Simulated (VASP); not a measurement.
# Mn (P6/mmm) in VASP: further runs

Runs on Mn. Level: LDA. Tasks: single point.

Everything below comes from runs of VASP 6.6.1. Logs are shortened: lines on timing, memory, paths and dates and some standing lists are left out, and cuts for length are marked.

## Step 1: The cell of the first run

It takes space group P6/mmm (No. 191, hexagonal). The conventional cell has a = 3.818 Å, b = 3.818 Å, c = 2.402 Å, α = 90.00°, β = 90.00°, γ = 120.00°. Mn (site symmetry 6/mmm) has 14 Mn at 2.40 to 2.51 Å within 3.2 Å. Mn (site symmetry -6m2) has 11 Mn at 2.20 to 2.51 Å within 2.9 Å.

This isn't the form of Mn at room conditions, which is a 58-atom cubic cell.

## Step 2: Single point, LDA

INCAR

```
PREC     = Accurate       # precision mode
ENCUT    = 520            # plane-wave cutoff, eV
EDIFF    = 1E-7           # SCF threshold, eV
ISMEAR   = -1             # smearing method
SIGMA    = 0.1            # smearing width, eV
LREAL    = False          # projectors in reciprocal space
LASPH    = True           # aspherical terms in the spheres
NELM     = 100            # most SCF steps
ALGO     = Normal         # electronic algorithm
ISIF     = 2              # what is computed and relaxed
LWAVE    = False          # write WAVECAR
LCHARG   = False          # write CHGCAR
NBANDS   = 26             # bands
```

KPOINTS

```
regular mesh
0
Gamma
  9 9 13
```

POSCAR

```
Mn
1.0
    3.8183517261      0.0000000000      0.0000000000
   -1.9091758630      3.3067895954      0.0000000000
    0.0000000000      0.0000000000      2.4024539521
Mn
3
Direct
    1.0000000000      1.0000000000      0.0000000000
    0.3333333333      0.6666666667      0.5000000000
    0.6666666667      0.3333333333      0.5000000000
```

Potentials or basis: VASP PAW LDA potentials, release 64 (Mn_pv).

On the command line:

```console
$ cat potpaw_LDA.64/Mn_pv/POTCAR > POTCAR
$ mpirun -np 1 vasp_std > vasp.out
```

OUTCAR:

```text
PREC = Accurate
   ENCUT = 520
   EDIFF = 1E-7
   ISMEAR = -1
   LREAL = False
   LASPH = True
   NELM = 100
   ISIF = 2

 ion  position               nearest neighbor table
   1  0.000  0.000  0.000-   2 2.51   3 2.51   2 2.51   3 2.51   2 2.51   2 2.51   3 2.51   3 2.51
                             3 2.51   3 2.51   2 2.51   2 2.51
   2  0.333  0.667  0.500-   3 2.20   3 2.20   3 2.20   1 2.51   1 2.51   1 2.51   1 2.51   1 2.51
                             1 2.51
   3  0.667  0.333  0.500-   2 2.20   2 2.20   2 2.20   1 2.51   1 2.51   1 2.51   1 2.51   1 2.51
                             1 2.51

  LATTYP: Found a hexagonal cell.
 ALAT       =     3.8183517261
 C/A-ratio  =     0.6291861317

  Lattice vectors:

 A1 = (   3.8183517261,   0.0000000000,   0.0000000000)
 A2 = (  -1.9091758630,   3.3067895954,   0.0000000000)
 A3 = (   0.0000000000,   0.0000000000,   2.4024539521)

Analysis of symmetry for initial positions (statically):
=====================================================================
 Subroutine PRICEL returns:
 Original cell was already a primitive cell.

 Routine SETGRP: Setting up the symmetry group for a
 hexagonal supercell.

 Subroutine GETGRP returns: Found 24 space group operations
 (whereof 24 operations were pure point group operations)
 out of a pool of 24 trial point group operations.

The static configuration has the point symmetry D_6h.

Analysis of symmetry for dynamics (positions and initial velocities):
=====================================================================
 Subroutine PRICEL returns:
 Original cell was already a primitive cell.

 Routine SETGRP: Setting up the symmetry group for a
 hexagonal supercell.

 Subroutine GETGRP returns: Found 24 space group operations
 (whereof 24 operations were pure point group operations)
 out of a pool of 24 trial point group operations.

The dynamic configuration has the point symmetry D_6h.

 Subroutine INISYM returns: Found 24 space group operations
 (whereof 24 operations are pure point group operations),
 and found     1 'primitive' translations

----------------------------------------------------------------------------------------

                                     Primitive cell

  volume of cell :      30.3346

  direct lattice vectors                    reciprocal lattice vectors
     3.818351726  0.000000000  0.000000000     0.261893108  0.151204056  0.000000000
    -1.909175863  3.306789595  0.000000000     0.000000000  0.302408113  0.000000000
     0.000000000  0.000000000  2.402453952     0.000000000  0.000000000  0.416241068

  length of vectors
     3.818351726  3.818351726  2.402453952     0.302408113  0.302408113  0.416241068

  position of ions in fractional coordinates (direct lattice)
     0.000000000  0.000000000  0.000000000
     0.333333333  0.666666667  0.500000000
     0.666666667  0.333333333  0.500000000

  ion indices of the primitive-cell ions
   primitive index   ion index
                 1           1
                 2           2
                 3           3

----------------------------------------------------------------------------------------

 KPOINTS: regular mesh

Automatic generation of k-mesh.
 Grid dimensions read from file:
 generate k-points for:    9    9   13

 Generating k-lattice:

  Cartesian coordinates                     Fractional coordinates (reciprocal lattice)
     0.029099234  0.016800451  0.000000000     0.111111111 -0.000000000  0.000000000
     0.000000000  0.033600901  0.000000000     0.000000000  0.111111111  0.000000000
     0.000000000  0.000000000  0.032018544     0.000000000  0.000000000  0.076923077

  Length of vectors
     0.033600901  0.033600901  0.032018544

  Shift w.r.t. Gamma in fractional coordinates (k-lattice)
     0.000000000  0.000000000  0.000000000

 Subroutine IBZKPT returns following result:
 ===========================================

 Found     84 irreducible k-points:

 Following reciprocal coordinates:
            Coordinates               Weight
  0.000000  0.000000  0.000000      1.000000
  0.111111  0.000000  0.000000      6.000000
  0.222222  0.000000  0.000000      6.000000
  0.333333  0.000000  0.000000      6.000000
  0.444444  0.000000  0.000000      6.000000
  0.111111  0.111111  0.000000      6.000000
[... 16 lines left out ...]
  0.333333  0.222222  0.076923     24.000000
  0.333333  0.333333  0.076923      4.000000
 [... further k-points ...]
   k-points           NKPTS =     84   k-points in BZ     NKDIM =     84   number of bands    NBANDS=     26
   number of dos      NEDOS =    301   number of ions     NIONS =      3
   total plane-waves  NPLWV =  14112
   dimension x,y,z NGX =    28 NGY =   28 NGZ =   18
   dimension x,y,z NGXF=    56 NGYF=   56 NGZF=   36
   ions per type =               3
   NGX,Y,Z   is equivalent  to a cutoff of  12.19, 12.19, 12.46 a.u.
   NGXF,Y,Z  is equivalent  to a cutoff of  24.38, 24.38, 24.91 a.u.
 SYSTEM =  unknown system
[... 27 lines left out ...]
   IMIX   =      4    mixing-type and parameters
     AMIX     =   0.40;   BMIX     =  1.00
     AMIX_MAG =   1.60;   BMIX_MAG =  1.00
  volume/ion in A,a.u.               =      10.11        68.24
  Fermi-wavevector in a.u.,A,eV,Ry     =   1.780125  3.363949 43.114756  3.168845
  Thomas-Fermi vector in A             =   2.844980
   LORBIT       =      0    0 simple, 1 ext, 2 COOP (PROOUT), +10 PAW based schemes
   GGA     = CA    functional components
   LHFCALC =     F    Hartree Fock is set to
   AEXX    =    0.0000 exact exchange contribution
   IVDW    =     0    specifies the selected vdW correction
   LEPSILON=     F    determine dielectric tensor
   LRPA    =     F    only Hartree local field effects (RPA)
 non-spin polarized calculation
  energy-cutoff  :      520.00
  volume of cell :       30.33
 maximum number of plane-waves:       831
   NGX = 15   NGY = 15   NGZ =  9

 number of electron      39.0000025 magnetization

 Free energy of the ion-electron system (eV)
  ---------------------------------------------------
  ext. energy  EPLUGINS =         0.00000000
  ---------------------------------------------------
  free energy    TOTEN  =       -30.36713933 eV

  energy without entropy =      -30.26066523  energy(sigma->0) =      -30.31390228

 E-fermi :  11.1368     XC(G=0): -14.7305

 val. band max:       11.1367324289   @ k =   0.2222   0.1111   0.2308
 cond. band min:      11.1400511141   @ k =   0.1111   0.0000   0.2308
 fundamental gap:      0.0033186852
 Fermi energy:        11.1367924834

 k-point     1 :       0.0000    0.0000    0.0000
  band No.  band energies     occupation
      1     -36.8050      2.00000
      2     -36.8050      2.00000
      3     -36.4073      2.00000
      4     -36.4073      2.00000
      5     -36.2381      2.00000
      6     -36.0003      2.00000
[... 18 lines left out ...]
     25      13.2503      0.00000
     26      20.5074      0.00000

 k-point     2 :       0.1111    0.0000    0.0000
  band No.  band energies     occupation
      1     -36.8364      2.00000
      2     -36.8107      2.00000
      3     -36.3687      2.00000
      4     -36.3609      2.00000
      5     -36.2294      2.00000
      6     -36.0050      2.00000
[... 18 lines left out ...]
     25      13.2246      0.00000
     26      18.3740      0.00000

 k-point     3 :       0.2222    0.0000    0.0000
  band No.  band energies     occupation
      1     -36.8997      2.00000
      2     -36.7993      2.00000
      3     -36.2836      2.00000
      4     -36.2587      2.00000
      5     -36.2049      2.00000
      6     -36.0210      2.00000
[... 18 lines left out ...]
     25      13.1456      0.00000
     26      16.3013      0.00000

 k-point     4 :       0.3333    0.0000    0.0000
  band No.  band energies     occupation
      1     -36.9568      2.00000
      2     -36.7406      2.00000
      3     -36.1925      2.00000
      4     -36.1893      2.00000
      5     -36.1687      2.00000
      6     -36.1539      2.00000
[... 18 lines left out ...]
     25      13.0084      0.00000
     26      14.5929      0.00000
[... 496 lines left out ...]
      1     -36.9233      2.00000
      2     -36.7429      2.00000
      3     -36.2951      2.00000
      4     -36.1981      2.00000
      5     -36.1381      2.00000
      6     -36.1140      2.00000
[... 18 lines left out ...]
     25      13.0123      0.00000
     26      14.2145      0.00000

 k-point    23 :       0.3333    0.2222    0.0769
  band No.  band energies     occupation
      1     -36.9282      2.00000
      2     -36.6617      2.00000
      3     -36.4457      2.00000
      4     -36.1621      2.00000
      5     -36.1224      2.00000
      6     -36.0760      2.00000
[... 18 lines left out ...]
     25      13.0364      0.00000
     26      13.2295      0.00000

 k-point    24 :       0.3333    0.3333    0.0769
  band No.  band energies     occupation
      1     -36.9123      2.00000
      2     -36.5769      2.00000
      3     -36.5769      2.00000
      4     -36.1376      2.00000
      5     -36.1376      2.00000
      6     -36.0588      2.00000
[... 18 lines left out ...]
     25      13.0768      0.00000
     26      13.0768      0.00000

 [... further k-points ...]
[... 5 lines left out ...]
  --------------------------------------------------------------------------------------
  -------------------------------------------------------------------------------------
  Total        0.1395417      0.1395417      0.0837714      0.0000000      0.0000000     -0.0000000
  in kB        7.3701623      7.3701623      4.4245450      0.0000000      0.0000000     -0.0000000
  external PRESSURE =       6.3882899 kB  Pullay stress =       0.0000000 kB

 VOLUME and BASIS-vectors are now :
 -----------------------------------------------------------------------------
  energy-cutoff  :      520.00
  volume of cell :       30.33
      direct lattice vectors                 reciprocal lattice vectors
     3.818351726  0.000000000  0.000000000     0.261893108  0.151204056  0.000000000
    -1.909175863  3.306789595  0.000000000     0.000000000  0.302408113  0.000000000
     0.000000000  0.000000000  2.402453952     0.000000000  0.000000000  0.416241068

 POSITION                                       TOTAL-FORCE (eV/Angst)
 -----------------------------------------------------------------------------------
      0.00000      0.00000      0.00000        -0.000000      0.000000      0.000000
     -0.00000      2.20453      1.20123         0.000000     -0.000000      0.000000
      1.90918      1.10226      1.20123        -0.000000      0.000000      0.000000
 -----------------------------------------------------------------------------------
    total drift:                               -0.000000      0.000000     -0.000000

  FREE ENERGIE OF THE ION-ELECTRON SYSTEM (eV)
  ---------------------------------------------------
  free  energy   TOTEN  =       -30.3671393324 eV

  energy  without entropy=      -30.2606652282  energy(sigma->0) =      -30.31390228
```

It took 28 s on 1 thread of Intel Xeon 6975P-C (Granite Rapids), shared host; peak memory 0.16 GiB.

What came out:

```yaml
Free_energy: -30.3671 eV
Pressure: 0.6 GPa
Band_gap_on_the_k_mesh: zero (an odd number of electrons rules out a gap without spin polarisation)
```

Levels at points of the mesh, in eV from the Fermi level:
```
           k point  band 17  band 18  band 19  band 20  band 21  band 22  band 23  band 24
(0.00, 0.00, 0.00)    -1.21    -0.61    -0.61    -0.16    -0.16    -0.04    -0.04     2.11
```

Caveat: the run has no spin polarisation.

## Step 3: Single point, LDA (8.90 Å³/atom)

This run uses another cell than the first one, of 8.90 Å³/atom.

INCAR: that of step 2 with these lines changed.

```diff
@@ -7,3 +7,3 @@
 LASPH    = True           # aspherical terms in the spheres
-NELM     = 100            # most SCF steps
+NELM     = 80             # most SCF steps
 ALGO     = Normal         # electronic algorithm
```

KPOINTS

```
Automatic mesh
0
Gamma
  11 11 15
```

POSCAR

```
Mn
1.0
    3.6590652564      0.0000000000      0.0000000000
   -1.8295326282      3.1688434661      0.0000000000
    0.0000000000      0.0000000000      2.3022331144
Mn
3
Direct
    1.0000000000      1.0000000000      0.0000000000
    0.3333333333      0.6666666667      0.5000000000
    0.6666666667      0.3333333333      0.5000000000
```

Potentials or basis: VASP PAW LDA potentials, release 64 (Mn_pv).

On the command line:

```console
$ cat potpaw_LDA.64/Mn_pv/POTCAR > POTCAR
$ mpirun -np 1 vasp_std > vasp.out
```

Run time: 34 s. Hardware: 1 thread of Intel Xeon 6975P-C (Granite Rapids), shared host; peak memory 0.17 GiB.

Results (log left out):

```yaml
Free_energy: -29.7954 eV
Pressure: 56.0 GPa
Band_gap_on_the_k_mesh: zero (an odd number of electrons rules out a gap without spin polarisation)
```

Stress tensor (GPa, compression positive):
```
57.63  0.00  0.00
 0.00 57.63  0.00
 0.00  0.00 52.74
```

Levels at points of the mesh, in eV from the Fermi level:
```csv
k point,band 15,band 16,band 17,band 18,band 19,band 20,band 21,band 22,band 23,band 24
"(0.00, 0.00, 0.00)",-2.67,-2.13,-1.46,-0.77,-0.77,-0.23,-0.23,-0.08,-0.08,2.54
```

Caveat: the cell stands under pressure; the run has no spin polarisation.

## Step 4: Single point, LDA (9.30 Å³/atom)

This run uses another cell than the first one, of 9.30 Å³/atom.

INCAR

```
SYSTEM = Mn
  PREC = Accurate
  ENCUT = 520
  EDIFF = 1E-6
  ISMEAR = -1
  SIGMA = 0.1
  LREAL = .FALSE.
  LASPH = .TRUE.
  NELM = 80
  ALGO = Normal
  ISIF = 2
  LWAVE = .FALSE.
  LCHARG = .TRUE.
  GGA = CA
  LELF = .TRUE.
  LVHAR = .TRUE.
  NBANDS = 26
```

KPOINTS

```
Automatic mesh
0
G
  11 11 15
  0 0 0
```

POSCAR

```
Mn
1.0
    3.7136862234      0.0000000000      0.0000000000
   -1.8568431117      3.2161466112      0.0000000000
    0.0000000000      0.0000000000      2.3365998693
Mn
3
Direct
    1.0000000000      1.0000000000      0.0000000000
    0.3333333333      0.6666666667      0.5000000000
    0.6666666667      0.3333333333      0.5000000000
```

On the command line:

```console
$ cat potpaw_LDA.64/Mn_pv/POTCAR > POTCAR
$ mpirun -np 1 vasp_std > vasp.out
```

It took 35 s on 1 thread of Intel Xeon 6975P-C (Granite Rapids), shared host; peak memory 0.17 GiB.

Results (log left out):

```
Free energy            : -30.1314 eV
Pressure               : 33.4 GPa
Band gap on the k mesh : zero (an odd number of electrons rules out a gap without spin polarisation)
```

Stress tensor (GPa, compression positive):
```
34.42  0.00  0.00
 0.00 34.42  0.00
 0.00  0.00 31.32
```

Levels at points of the mesh, in eV from the Fermi level:
```
           k point  band 17  band 18  band 19  band 20  band 21  band 22
(0.00, 0.00, 0.00)    -1.37    -0.71    -0.71    -0.20    -0.20    -0.06
```

Caveat: the cell stands under pressure; the run has no spin polarisation.

## Step 5: Single point, LDA (9.71 Å³/atom)

This run uses another cell than the first one, of 9.71 Å³/atom.

INCAR

```
SYSTEM = Mn
ALGO = Normal ; EDIFF = 1E-6
ENCUT = 520 ; ISIF = 2
ISMEAR = -1 ; LASPH = .True.
LCHARG = .False. ; LREAL = .False.
LWAVE = .False. ; NBANDS = 26
NELM = 80 ; PREC = Accurate
SIGMA = 0.1
```

KPOINTS

```
k-points
0
Gamma
  11 11 15
  0 0 0
```

POSCAR

```
Mn
1.0
    3.7667460524      0.0000000000      0.0000000000
   -1.8833730262      3.2620977710      0.0000000000
    0.0000000000      0.0000000000      2.3699843779
Mn
3
Direct
    1.0000000000      1.0000000000      0.0000000000
    0.3333333333      0.6666666667      0.5000000000
    0.6666666667      0.3333333333      0.5000000000
```

On the command line:

```console
$ cat potpaw_LDA.64/Mn_pv/POTCAR > POTCAR
$ mpirun -np 1 vasp_std > vasp.out
```

It took 35 s on 1 thread of Intel Xeon 6975P-C (Granite Rapids), shared host; peak memory 0.17 GiB.

Results (log left out):

```
Free energy            : -30.3134 eV
Pressure               : 15.3 GPa
Band gap on the k mesh : zero (an odd number of electrons rules out a gap without spin polarisation)
```

Stress tensor (GPa, compression positive):
```
15.79  0.00  0.00
 0.00 15.79  0.00
 0.00  0.00 14.17
```

Levels at points of the mesh, in eV from the Fermi level:
```
           k point  band 18  band 19  band 20  band 21  band 22  band 23
(0.00, 0.00, 0.00)    -0.66    -0.66    -0.18    -0.18    -0.05    -0.05
```

Caveat: the cell stands under pressure; the run has no spin polarisation. Spin polarisation is off, so any magnetic state and its effect on volume and gap are missing.

## Step 6: Single point, LDA (10.11 Å³/atom)

INCAR

```
PREC = Accurate
ENCUT = 520
EDIFF = 1E-7
ISMEAR = -1
SIGMA = 0.1
LREAL = F
LASPH = T
NELM = 80
ALGO = Normal
ISIF = 2
LWAVE = F
LCHARG = F
NBANDS = 26
```

KPOINTS

```
Automatic mesh
0
Gamma
  11 11 15
```

POSCAR

```
Mn
1.0
    3.8183517261      0.0000000000      0.0000000000
   -1.9091758630      3.3067895954      0.0000000000
    0.0000000000      0.0000000000      2.4024539521
Mn
3
Direct
    1.0000000000      1.0000000000      0.0000000000
    0.3333333333      0.6666666667      0.5000000000
    0.6666666667      0.3333333333      0.5000000000
```

Potentials or basis: VASP PAW LDA potentials, release 64 (Mn_pv).

On the command line:

```console
$ cat potpaw_LDA.64/Mn_pv/POTCAR > POTCAR
$ mpirun -np 1 vasp_std > vasp.out
```

Run time: 37 s. Hardware: 1 thread of Intel Xeon 6975P-C (Granite Rapids), shared host; peak memory 0.18 GiB.

The run converged. Its results:

| Item | Value |
| --- | --- |
| Free energy | -30.3717 eV |
| Pressure | 0.6 GPa |
| Band gap on the k mesh | zero (an odd number of electrons rules out a gap without spin polarisation) |

Stress tensor (GPa, compression positive):
```
0.71 0.00 0.00
0.00 0.71 0.00
0.00 0.00 0.29
```

Levels at points of the mesh, in eV from the Fermi level:
| k point | band 16 | band 17 | band 18 | band 19 | band 20 | band 21 | band 22 | band 23 | band 24 | band 25 |
| --- | --- | --- | --- | --- | --- | --- | --- | --- | --- | --- |
| (0.00, 0.00, 0.00) | -1.82 | -1.22 | -0.61 | -0.61 | -0.16 | -0.16 | -0.04 | -0.04 | 2.11 | 2.11 |

Caveat: the run has no spin polarisation. Spin polarisation is off, so any magnetic state and its effect on volume and gap are missing.

## Step 7: The runs side by side

| cell | k mesh | gap on the mesh (eV) | pressure (GPa) |
| --- | --- | --- | --- |
| a = 3.818, b = 3.818, c = 2.402 Å, angles 90.0, 90.0, 120.0°, 3 atoms | 9 × 9 × 13 | none | 0.6 |
| a = 3.659, b = 3.659, c = 2.302 Å, angles 90.0, 90.0, 120.0°, 3 atoms | 11 × 11 × 15 | none | 56.0 |
| a = 3.714, b = 3.714, c = 2.337 Å, angles 90.0, 90.0, 120.0°, 3 atoms | 11 × 11 × 15 | none | 33.4 |
| a = 3.767, b = 3.767, c = 2.370 Å, angles 90.0, 90.0, 120.0°, 3 atoms | 11 × 11 × 15 | none | 15.3 |
| a = 3.818, b = 3.818, c = 2.402 Å, angles 90.0, 90.0, 120.0°, 3 atoms | 11 × 11 × 15 | none | 0.6 |

Alike in all rows: task single point; level LDA; potentials or basis VASP PAW LDA potentials, release 64 (Mn_pv); no spin polarisation; cutoff (eV) 520; smearing fermi-dirac 0.1 eV.

Caveats: the run has no spin polarisation; the cell stands under pressure (at least some runs).

Total energies depend on the potentials used, so only differences within one code and one set of settings carry meaning.
